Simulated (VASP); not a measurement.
# Al32Cu (a cell with a defect) in VASP: a series of runs

Runs on Al32Cu (a cell with a defect). Level: PBE+D3(BJ). Tasks: single point.

All numbers are computed with VASP 6.6.1; they aren't measurements. Logs are shortened: lines on timing, memory, paths and dates and some standing lists are left out, and cuts for length are marked.

## 1. The cell of the first run

The cell holds a defect, 33 atoms: a = 8.100 Å, b = 8.100 Å, c = 8.100 Å, α = 90.00°, β = 90.00°, γ = 90.00°.

## 2. Single point, PBE+D3(BJ)

INCAR reads:

```
ALGO = Normal ; EDIFF = 1E-7
ENCUT = 520 ; GGA = PE
ISIF = 2 ; ISMEAR = 0
IVDW = 12 ; LASPH = T
LCHARG = F ; LREAL = Auto
LWAVE = F ; NBANDS = 76
NELM = 100 ; PREC = Accurate
SIGMA = 0.15
```

KPOINTS reads:

```
k-points
0
Gamma
  3 3 3
```

POSCAR reads:

```
Al32Cu
1.0
    8.1000000000      0.0000000000      0.0000000000
    0.0000000000      8.1000000000      0.0000000000
    0.0000000000      0.0000000000      8.1000000000
Al Cu
32 1
Direct
    0.5001454041     -0.0000866588      0.0082639595
    0.7514689643      0.2486315629      0.0011029887
    0.7525297288     -0.0000168963      0.2498949680
    0.0000805617     -0.0000179328      0.0022457636
    0.2487413596      0.2485328568      0.0012026952
    0.5000459668      0.4999969503      0.0376585654
    0.7515154278      0.7513088663      0.0011501465
    0.2477108157     -0.0000177747      0.2498919790
    0.5001443303      0.2415513457      0.2496887398
    0.7585247262      0.4999515645      0.2496888707
    0.5001438367     -0.0000864728      0.4914382660
    0.7513264677      0.2487741138      0.4986179078
    0.7585233631     -0.0000864516      0.7498042476
    0.0002290333      0.4999510751      0.0082644731
    0.2486966580      0.7514058571      0.0012475167
    0.0000786758      0.2475529957      0.2498939946
    0.2416952577      0.4999511651      0.2496878845
    0.5001446899      0.7583831880      0.2496885756
    0.0000775362     -0.0000167245      0.4974280770
    0.2488789143      0.2486693967      0.4985132831
    0.5000422650      0.4999982057      0.4612119471
    0.7513752244      0.7511677883      0.4985692112
    0.2416964896     -0.0000865791      0.7498026788
    0.5000437362      0.2116085656      0.7499418395
    0.7886357511      0.4999980753      0.7499433382
    0.0000795613      0.7523738321      0.2498927869
    0.0002280720      0.4999516236      0.4914377795
    0.2488311712      0.7512715420      0.4984661746
    0.0002281655      0.2415521597      0.7498038264
    0.2121904685      0.4999971546      0.7499396911
    0.5000445404      0.7880508552      0.7499407442
    0.0002282755      0.7583824107      0.7498033283
    0.5004976613      0.4997909397      0.7493192520
```

Potentials or basis: VASP PAW PBE potentials, release 64 (Al, Cu).

Started as:

```sh
cat potpaw_PBE.64/Al/POTCAR potpaw_PBE.64/Cu/POTCAR > POTCAR
mpirun -np 1 vasp_std > vasp.out
```

OUTCAR:

```text
EDIFF = 1E-7
   ENCUT = 520
   GGA = PE
   ISIF = 2
   ISMEAR = 0
   IVDW = 12
   LASPH = T
   LREAL = Auto
   NELM = 100
   PREC = Accurate
 IVDW          = 12

 ion  position               nearest neighbor table
   1  0.500  1.000  0.008-  24 2.71  31 2.71  18 2.77   9 2.77   3 2.83   8 2.83  15 2.86   7 2.86
                             5 2.86   2 2.86  13 2.96  23 2.96
   2  0.751  0.249  0.001-   4 2.85  16 2.85   3 2.85  10 2.86   9 2.86  13 2.86   1 2.86  29 2.86
                            14 2.86  25 2.89  24 2.89   6 2.89
   3  0.753  1.000  0.250-  11 2.83   9 2.83  18 2.83   1 2.83  19 2.84  16 2.84  26 2.84   4 2.84
                             7 2.85   2 2.85  22 2.85  12 2.85
   4  0.000  1.000  0.002-  13 2.83  29 2.83  32 2.83  23 2.83   3 2.84  16 2.84  26 2.84   8 2.84
                            15 2.85   5 2.85   7 2.85   2 2.85
   5  0.249  0.249  0.001-   4 2.85   8 2.85  16 2.85   9 2.86  17 2.86  29 2.86  14 2.86  23 2.86
                             1 2.86  24 2.89  30 2.89   6 2.89
   6  0.500  0.500  0.038-  33 2.34  17 2.71  18 2.71   9 2.71  10 2.71  15 2.89   5 2.89   7 2.89
                             2 2.89  30 3.30  31 3.30  24 3.30  25 3.30
   7  0.752  0.751  0.001-   4 2.85  26 2.85   3 2.85  10 2.86  18 2.86  13 2.86   1 2.86  32 2.86
                            14 2.86  25 2.89  31 2.89   6 2.89
   8  0.248  1.000  0.250-  11 2.83   9 2.83  18 2.83   1 2.83  19 2.84  16 2.84  26 2.84   4 2.84
                            15 2.85   5 2.85  28 2.85  20 2.85
   9  0.500  0.242  0.250-  21 2.71   6 2.71   1 2.77  11 2.77   3 2.83   8 2.83   5 2.86   2 2.86
[... 32 lines left out ...]
                            12 2.89   6 3.30  31 3.30  24 3.30  21 3.31
  26  0.000  0.752  0.250-  27 2.83  10 2.83  17 2.83  14 2.83  19 2.84   3 2.84   8 2.84   4 2.84
                            15 2.85   7 2.85  28 2.85  22 2.85
  27  0.000  0.500  0.491-  25 2.71  30 2.71  17 2.77  10 2.77  16 2.83  26 2.83  28 2.86  20 2.86
                            22 2.86  12 2.86  29 2.96  32 2.96
  28  0.249  0.751  0.498-   8 2.85  26 2.85  19 2.85  27 2.86  32 2.86  11 2.86  23 2.86  18 2.86
                            17 2.86  21 2.89  31 2.89  30 2.89
  29  0.000  0.242  0.750-  25 2.71  30 2.71  23 2.77  13 2.77  19 2.83   4 2.83   5 2.86  20 2.86
                             2 2.86  12 2.86  27 2.96  14 2.96
  30  0.212  0.500  0.750-  33 2.34  14 2.71  32 2.71  29 2.71  27 2.71  15 2.89   5 2.89  28 2.89
                            20 2.89   6 3.30  31 3.30  24 3.30  21 3.30
  31  0.500  0.788  0.750-  33 2.33   1 2.71  23 2.71  13 2.71  11 2.71  15 2.89   7 2.89  28 2.89
                            22 2.89   6 3.30  30 3.30  25 3.30  21 3.30
  32  0.000  0.758  0.750-  25 2.71  30 2.71  23 2.77  13 2.77  19 2.83   4 2.83  15 2.86  28 2.86
                             7 2.86  22 2.86  27 2.96  14 2.96
  33  0.500  0.500  0.749-  21 2.33  25 2.33  24 2.33  31 2.33  30 2.34   6 2.34

  LATTYP: Found a simple cubic cell.
 ALAT       =     8.1000000000

  Lattice vectors:

 A1 = (   8.1000000000,   0.0000000000,   0.0000000000)
 A2 = (   0.0000000000,   8.1000000000,   0.0000000000)
 A3 = (   0.0000000000,   0.0000000000,   8.1000000000)

Analysis of symmetry for initial positions (statically):
=====================================================================
 Subroutine PRICEL returns:
[... 195 lines left out ...]
  volume/ion in A,a.u.               =      16.10       108.68
  Fermi-wavevector in a.u.,A,eV,Ry     =   0.959513  1.813218 12.526422  0.920666
  Thomas-Fermi vector in A             =   2.088716
   LORBIT       =      0    0 simple, 1 ext, 2 COOP (PROOUT), +10 PAW based schemes
   GGA     = PE    functional components
   LHFCALC =     F    Hartree Fock is set to
   AEXX    =    0.0000 exact exchange contribution
   IVDW    =    12    specifies the selected vdW correction
   LEPSILON=     F    determine dielectric tensor
   LRPA    =     F    only Hartree local field effects (RPA)
 non-spin polarized calculation
 Gauss-broadening in eV      SIGMA  =   0.15
  energy-cutoff  :      520.00
  volume of cell :      531.44
 maximum number of plane-waves:     14358
   NGX = 31   NGY = 31   NGZ = 31

 number of electron     106.9999989 magnetization

 Free energy of the ion-electron system (eV)
  ---------------------------------------------------
  ext. energy  EPLUGINS =         0.00000000
  ---------------------------------------------------
  free energy    TOTEN  =      -123.20846687 eV

  energy without entropy =     -123.06586604  energy(sigma->0) =     -123.13716645

 E-fermi :   8.0721     XC(G=0): -10.2997

 val. band max:        8.0558205707   @ k =   0.3333   0.0000   0.0000
 cond. band min:       8.0936545138   @ k =   0.0000   0.0000   0.3333
 fundamental gap:      0.0378339431
 Fermi energy:         8.0721340644

 k-point     1 :       0.0000    0.0000    0.0000
  band No.  band energies     occupation
      1      -3.0654      2.00000
      2      -0.9981      2.00000
      3      -0.9980      2.00000
      4      -0.7409      2.00000
      5      -0.7409      2.00000
      6      -0.7409      2.00000
[... 941 lines left out ...]
     64       9.8345      0.00000
     65       9.9986      0.00000
 [bands above 65 left out]

------------------------ aborting loop because EDIFF is reached ----------------------------------------

 Edisp (eV)  -11.45767

 E8    (eV) :    -5.1193

  FORCE on cell =-STRESS in cart. coord.  units (eV):
  Direction    XX          YY          ZZ          XY          YZ          ZX
  --------------------------------------------------------------------------------------
  -------------------------------------------------------------------------------------
  Total      -1.74150    -1.74547    -1.73342    -0.00276     0.00177    -0.00598
  in kB      -5.25023    -5.26222    -5.22588    -0.00833     0.00533    -0.01802
  external pressure =       -5.25 kB  Pullay stress =        0.00 kB

 VOLUME and BASIS-vectors are now :
 -----------------------------------------------------------------------------
  energy-cutoff  :      520.00
  volume of cell :      531.44
      direct lattice vectors                 reciprocal lattice vectors
     8.100000000  0.000000000  0.000000000     0.123456790  0.000000000  0.000000000
     0.000000000  8.100000000  0.000000000     0.000000000  0.123456790  0.000000000
     0.000000000  0.000000000  8.100000000     0.000000000  0.000000000  0.123456790

 POSITION                                       TOTAL-FORCE (eV/Angst)
 -----------------------------------------------------------------------------------
      4.05118      8.09930      0.06694         0.003047     -0.001572     -0.000421
      6.08690      2.01392      0.00893         0.000493     -0.000439      0.002806
      6.09549      8.09986      2.02415         0.005081      0.000232      0.000726
      0.00065      8.09985      0.01819        -0.000361     -0.000158      0.005091
      2.01481      2.01312      0.00974        -0.001760     -0.000107      0.002007
      4.05037      4.04998      0.30503        -0.000888      0.000087      0.008505
[... 25 lines left out ...]
      0.00185      6.14290      6.07341         0.002105      0.000594     -0.000849
      4.05403      4.04831      6.06949        -0.001612      0.000560      0.002263
 -----------------------------------------------------------------------------------
    total drift:                                0.025887     -0.006057     -0.038345

  FREE ENERGIE OF THE ION-ELECTRON SYSTEM (eV)
  ---------------------------------------------------
  free  energy   TOTEN  =      -134.6661337340 eV

  energy  without entropy=     -134.5235329065  energy(sigma->0) =     -134.59483332
```

OSZICAR:

```text
N       E                     dE             d eps       ncg     rms          rms(c)
DAV:   1     0.310603196326E+03    0.31060E+03   -0.36693E+04  2128   0.116E+03
[... 17 lines left out ...]
DAV:  19    -0.123208472288E+03   -0.33655E-05   -0.85593E-06  3272   0.299E-02    0.407E-02
DAV:  20    -0.123208473920E+03   -0.16325E-05   -0.58370E-07  1968   0.982E-03    0.473E-02
DAV:  21    -0.123208471485E+03    0.24351E-05   -0.93116E-07  2020   0.164E-02    0.370E-02
DAV:  22    -0.123208470431E+03    0.10543E-05   -0.49727E-07  1872   0.814E-03    0.317E-02
DAV:  23    -0.123208467448E+03    0.29827E-05   -0.48470E-06  2876   0.342E-02    0.896E-03
DAV:  24    -0.123208466860E+03    0.58826E-06   -0.25431E-06  2888   0.191E-02    0.110E-03
DAV:  25    -0.123208466868E+03   -0.83919E-08   -0.13377E-07  1600   0.444E-03
   1 F= -.13466613E+03 E0= -.13459483E+03  d E =-.142601E+00
```

It took 27 min on 1 thread of Intel Xeon Platinum 8175M at 2.50GHz (Skylake/Cascade Lake), shared host; peak memory 0.68 GiB.

Results:

```
Free energy                : -134.6661 eV
Pressure                   : -0.5 GPa
Largest force              : 0.009 eV/Å
Band gap on the k mesh     : zero (an odd number of electrons rules out a gap without spin polarisation)
Dispersion energy per atom : -0.347 eV
```

Forces in eV/Å, atoms in the order of the input:
```
Al   0.003 -0.002  0.000
Al   0.000  0.000  0.003
Al   0.005  0.000  0.001
Al   0.000  0.000  0.005
Al  -0.002  0.000  0.002
Al  -0.001  0.000  0.009
Al   0.000  0.001  0.002
Al  -0.005  0.000  0.000
Al   0.000 -0.002 -0.002
Al   0.002  0.000 -0.002
Al   0.002 -0.001 -0.003
Al   0.000 -0.001 -0.001
Al   0.003 -0.001 -0.002
Al   0.004  0.000  0.000
Al  -0.001  0.001  0.001
Al   0.000 -0.005  0.000
Al  -0.001  0.000 -0.003
Al   0.000  0.002 -0.002
Al   0.000  0.000 -0.004
Al  -0.002 -0.001  0.000
Al  -0.001  0.000 -0.004
Al   0.000  0.002  0.000
Al  -0.001 -0.001 -0.003
Al  -0.001 -0.005  0.001
Al   0.002  0.000  0.001
Al   0.000  0.005  0.000
Al   0.003  0.000 -0.002
Al  -0.002  0.002  0.000
Al   0.002 -0.003 -0.001
Al  -0.008  0.000  0.000
Al  -0.001  0.009  0.001
Al   0.002  0.001 -0.001
Cu  -0.002  0.001  0.002
```

## 3. Single point, PBE+D3(BJ)

INCAR reads:

```
PREC = Accurate
ENCUT = 520
EDIFF = 1E-6
ISMEAR = 0
SIGMA = 0.15
LREAL = Auto
LASPH = T
NELM = 60
ALGO = Normal
ISIF = 2
LWAVE = F
LCHARG = T
GGA = PE
IVDW = 12
LELF = T
LVHAR = T
NBANDS = 76
```

KPOINTS reads:

```
Automatic mesh
0
Gamma
  3 3 3
```

POSCAR reads:

```
Al32Cu
1.0
    8.1000000000      0.0000000000      0.0000000000
    0.0000000000      8.1000000000      0.0000000000
    0.0000000000      0.0000000000      8.1000000000
Al Cu
32 1
Direct
    0.5013780378     -0.0014720118      0.0010926603
    0.7500953200      0.2498546738      0.0082545778
    0.7500212561     -0.0025299198      0.2498887446
   -0.0013083073     -0.0015211004      0.0011425225
    0.2500064822      0.2499535477      0.0376219092
    0.5014762439      0.5012614177      0.0011919689
    0.7500224369      0.7499191491      0.0022355117
    0.2500545529     -0.0085248380      0.2496687306
    0.5084539170      0.2498557777      0.2496686927
    0.7500222171      0.5022892119      0.2498855312
    0.5012259311     -0.0013199247      0.4986110212
    0.7500950694      0.2498562942      0.4914294401
    0.7500950320     -0.0085231896      0.7497918908
   -0.0014046333      0.5013085920      0.0012393094
    0.2500550875      0.7497712858      0.0082548874
   -0.0083779576      0.2498553913      0.2496684634
    0.2500549735      0.5083047386      0.2496677086
    0.5024525638      0.7499212082      0.2498877623
   -0.0011579702     -0.0013716859      0.4985593349
    0.2500050207      0.2499574103      0.4611755162
    0.5013305119      0.5011145611      0.4985065227
    0.7500210260      0.7499224147      0.4974178798
    0.2500051548     -0.0386340163      0.7499401957
    0.5384048192      0.2499562087      0.7499389438
    0.7500951945      0.5083035127      0.7497902697
   -0.0023682715      0.7499202452      0.2498863569
   -0.0012614760      0.5011652028      0.4984565521
    0.2500544753      0.7497722613      0.4914289247
   -0.0380368237      0.2499553067      0.7499376393
    0.2500061564      0.5378104559      0.7499363950
    0.5084528463      0.7497722745      0.7497914748
   -0.0083769839      0.7497721324      0.7497909056
    0.2502251074      0.2495041624      0.7492752460
```

Potentials or basis: VASP PAW PBE potentials, release 64 (Al, Cu).

Started as:

```sh
cat potpaw_PBE.64/Al/POTCAR potpaw_PBE.64/Cu/POTCAR > POTCAR
mpirun -np 1 vasp_std > vasp.out
```

It took 17 min on 1 thread of Intel Xeon Platinum 8175M at 2.50GHz (Skylake/Cascade Lake), shared host; peak memory 0.69 GiB.

It converged, with:

| Property | Result |
| --- | --- |
| Free energy | -134.6661 eV |
| Pressure | -0.5 GPa |
| Largest force | 0.008 eV/Å |
| Band gap on the k mesh | zero (an odd number of electrons rules out a gap without spin polarisation) |
| Dispersion energy per atom | -0.347 eV |

Forces in eV/Å, atoms in the order of the input:
```
Al   0.000  0.000  0.003
Al   0.002 -0.003 -0.001
Al   0.000 -0.005  0.001
Al  -0.001  0.000  0.002
Al   0.000  0.001  0.008
Al   0.000  0.002  0.002
Al   0.000  0.000  0.005
Al   0.000 -0.002 -0.002
Al   0.002  0.001 -0.002
Al   0.000  0.005  0.000
Al   0.001  0.000 -0.001
Al   0.001 -0.002 -0.003
Al   0.002 -0.002 -0.002
Al  -0.001  0.001  0.001
Al   0.000 -0.004  0.000
Al  -0.002  0.000 -0.002
Al   0.000  0.001 -0.003
Al   0.005  0.000  0.000
Al  -0.002  0.000  0.000
Al   0.000  0.001 -0.003
Al   0.001  0.002  0.000
Al   0.000  0.000 -0.005
Al   0.000 -0.001  0.001
Al   0.004  0.001  0.001
Al   0.001  0.000 -0.003
Al  -0.005  0.000  0.000
Al  -0.002  0.002  0.001
Al   0.000 -0.003 -0.002
Al  -0.008  0.000  0.001
Al   0.000  0.007  0.000
Al   0.003 -0.002 -0.001
Al  -0.001 -0.002 -0.001
Cu  -0.001  0.001  0.002
```

Levels at points of the mesh, in eV from the Fermi level:
| k point | band 50 | band 51 | band 52 | band 53 | band 54 | band 55 | band 56 | band 57 |
| --- | --- | --- | --- | --- | --- | --- | --- | --- |
| (0.00, 0.00, 0.00) | -0.52 | -0.09 | -0.09 | 0.26 | 0.28 | 0.28 | 0.28 | 0.94 |

## 4. Single point, PBE+D3(BJ)

INCAR reads:

```
SYSTEM = Al32Cu
PREC = Accurate
ENCUT = 520
EDIFF = 1E-6
ISMEAR = 0
SIGMA = 0.15
LREAL = Auto
LASPH = .TRUE.
NELM = 80
ALGO = Normal
ISIF = 2
LWAVE = .FALSE.
LCHARG = .TRUE.
GGA = PE
IVDW = 12
LELF = .TRUE.
LVHAR = .TRUE.
NBANDS = 76
```

KPOINTS reads:

```
regular mesh
0
G
  3 3 3
  0 0 0
```

POSCAR reads:

```
Al32Cu
1.0
    8.1000000000      0.0000000000      0.0000000000
    0.0000000000      8.1000000000      0.0000000000
    0.0000000000      0.0000000000      8.1000000000
Al Cu
32 1
Direct
    0.5001454321     -0.0000866667      0.0082639506
    0.7514690123      0.2486316049      0.0011029630
    0.7525297531     -0.0000169136      0.2498949383
    0.0000806173     -0.0000179012      0.0022458025
    0.2487413580      0.2485328395      0.0012027160
    0.5000459259      0.4999969136      0.0376585185
    0.7515154321      0.7513088889      0.0011501235
    0.2477108642     -0.0000177778      0.2498919753
    0.5001443210      0.2415513580      0.2496887654
    0.7585246914      0.4999516049      0.2496888889
    0.5001438272     -0.0000864198      0.4914382716
    0.7513264198      0.2487740741      0.4986179012
    0.7585233333     -0.0000864198      0.7498041975
    0.0002290123      0.4999511111      0.0082644444
    0.2486966667      0.7514058025      0.0012475309
    0.0000786420      0.2475529630      0.2498939506
    0.2416953086      0.4999511111      0.2496879012
    0.5001446914      0.7583832099      0.2496885185
    0.0000775309     -0.0000166667      0.4974280247
    0.2488788889      0.2486693827      0.4985133333
    0.5000422222      0.4999982716      0.4612119753
    0.7513751852      0.7511677778      0.4985692593
    0.2416965432     -0.0000865432      0.7498027160
    0.5000437037      0.2116085185      0.7499418519
    0.7886358025      0.4999980247      0.7499433333
    0.0000795062      0.7523738272      0.2498928395
    0.0002280247      0.4999516049      0.4914377778
    0.2488311111      0.7512714815      0.4984661728
    0.0002281481      0.2415520988      0.7498038272
    0.2121904938      0.4999971605      0.7499396296
    0.5000445679      0.7880508642      0.7499407407
    0.0002282716      0.7583824691      0.7498033333
    0.5004976543      0.4997909877      0.7493192593
```

Started as:

```sh
cat potpaw_PBE.64/Al/POTCAR potpaw_PBE.64/Cu/POTCAR > POTCAR
mpirun -np 1 vasp_std > vasp.out
```

Wall time 24 min (1 thread of Intel Xeon Platinum 8175M at 2.50GHz (Skylake/Cascade Lake), shared host); peak memory 0.69 GiB.

Results (log left out):

| Item | Value |
| --- | --- |
| Free energy | -134.6661 eV |
| Pressure | -0.5 GPa |
| Largest force | 0.008 eV/Å |
| Band gap on the k mesh | zero (an odd number of electrons rules out a gap without spin polarisation) |
| Dispersion energy per atom | -0.347 eV |

Forces on the atoms (eV/Å):
```
Al   0.003 -0.002  0.000
Al   0.000  0.000  0.003
Al   0.005  0.000  0.001
Al   0.000  0.000  0.005
Al  -0.002  0.000  0.002
Al  -0.001  0.000  0.008
Al   0.000  0.001  0.002
Al  -0.005  0.000  0.000
Al   0.000 -0.002 -0.002
Al   0.002  0.000 -0.002
Al   0.002 -0.001 -0.003
Al   0.000 -0.001 -0.001
Al   0.003 -0.001 -0.002
Al   0.004  0.000  0.000
Al  -0.001  0.001  0.001
Al   0.000 -0.006  0.000
Al  -0.001  0.000 -0.003
Al   0.000  0.002 -0.002
Al   0.000  0.000 -0.005
Al  -0.002 -0.001  0.000
Al  -0.001  0.000 -0.003
Al   0.000  0.002  0.000
Al  -0.001 -0.001 -0.003
Al  -0.001 -0.004  0.001
Al   0.001  0.000  0.001
Al   0.000  0.005  0.000
Al   0.003  0.000 -0.002
Al  -0.002  0.002  0.001
Al   0.002 -0.003 -0.001
Al  -0.007  0.000  0.000
Al  -0.001  0.008  0.001
Al   0.002  0.001 -0.001
Cu  -0.002  0.001  0.002
```

Levels at points of the mesh, in eV from the Fermi level:
```
           k point  band 50  band 51  band 52  band 53  band 54  band 55  band 56  band 57
(0.00, 0.00, 0.00)    -0.52    -0.09    -0.09     0.26     0.28     0.28     0.28     0.94
```

The gap in the log of VASP goes by the Fermi energy; the results here count the filled bands.